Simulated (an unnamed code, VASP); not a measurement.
TePt: VASP beside the unnamed code

The input POSCAR:

```
TePt
1.0
    3.7821198268      0.0000000000      0.0000000000
   -1.8910599134      3.2754118502      0.0000000000
    0.0000000000      0.0000000000      5.4460000000
Te Pt
2 2
Direct
    0.3333333333      0.6666666667      0.2500000000
    0.6666666667      0.3333333333      0.7500000000
    0.0000000000      0.0000000000      0.0000000000
    0.0000000000      0.0000000000      0.5000000000
```

INCAR.step1

```
  ALGO = Normal
  EDIFF = 1E-5
  ENCUT = 550
  GGA = PE
  GGA_COMPAT = False
  ISMEAR = 0
  LASPH = True
  LCHARG = False
  LREAL = False
  LWAVE = True
  NBANDS = 24
  NELM = 120
  PREC = Accurate
  SIGMA = 0.15
```

The input INCAR.step2:

```
  ALGO = Normal
  EDIFF = 1E-6
  ENCUT = 550
  GGA_COMPAT = False
  ISIF = 2
  ISMEAR = 0
  ISTART = 1
  LASPH = True
  LCHARG = True
  LELF = True
  LMIXTAU = True
  LREAL = False
  LVHAR = True
  LWAVE = False
  METAGGA = R2SCAN
  NBANDS = 24
  NELM = 120
  PREC = Accurate
  SIGMA = 0.15
```

The input KPOINTS:

```
k-points
0
Gamma
  12 12 10
```

Input for the unnamed code:

```yaml
crystal:
  lattice:
    - [3.7821198268, 0.0, 0.0]
    - [-1.8910599134, 3.2754118502, 0.0]
    - [0.0, 0.0, 5.446]
  atoms:
    - { symbol: Te, position: [0.3333333333, 0.6666666667, 0.25] }
    - { symbol: Te, position: [0.6666666667, 0.3333333333, 0.75] }
    - { symbol: Pt, position: [0.0, 0.0, 0.0] }
    - { symbol: Pt, position: [0.0, 0.0, 0.5] }
basis:
  ecutwfc: 500
kpoints:
  mp_grid: { grid: [12, 12, 10] }
hamiltonian:
  xc: r2scan
scf:
  occupations: { method: gaussian, width: 0.15 }
output:
  forces: true
  stress: true
  eigenvalues: true
```

Change from the starting cell: strain -0.080 along x and y, +0.000 along z, atoms carried along.

Alike in both runs: task single point; functional r2SCAN; k mesh 12 × 12 × 10; occupations gaussian, width 0.15 eV; no spin polarisation.

|  | VASP | unnamed code |
| --- | --- | --- |
| version | VASP 6.6.1 | unnamed code |
| potentials or method | VASP PAW PBE potentials, release 64 (Te, Pt) | scalar-relativistic, plane waves, PAW |
| plane-wave cutoff (eV) | 550 | 500 |
| valence electrons in the cell | 32 | 68 |

```csv
,VASP,unnamed code,unnamed code less VASP
gap on the k mesh at the Fermi level (eV),none,none,-
pressure (GPa),64.6,64.2,-0.38
"traceless stress, the component that is largest in VASP (GPa)",-5.74,-5.86,-0.125
```

VASP's potentials were made for PBE, not for r2SCAN. A gap of «none» marks a metal or a gap that the smearing closes. Both programs put the cell under a high pressure, so it lies far from rest at this level. VASP's potentials hold 32 valence electrons a cell and the unnamed code's 68, so a difference there can come from the potentials and not from the codes.

Spin-orbit coupling is off throughout. Noted on VASP's run: the cell as given lies far from equilibrium.

Run times:

|  | VASP | unnamed code |
| --- | --- | --- |
| wall time | not given | 31 s |
| run on | 1 core | 1 thread |
| processor | virtual AMD Turin | Arm Neoverse V2 |
| launch command | `mpirun -np 1 vasp_std > vasp.out` | `dft run input.yaml --threads 1 --pin off --max-ram 2560MiB --backend cpu --events-out ev --progress --plain --runs-dir out` |

Each time is that of a single run on a host shared with other jobs, which can slow it. A run may also have computed things that aren't shown. The unnamed code was a development build.
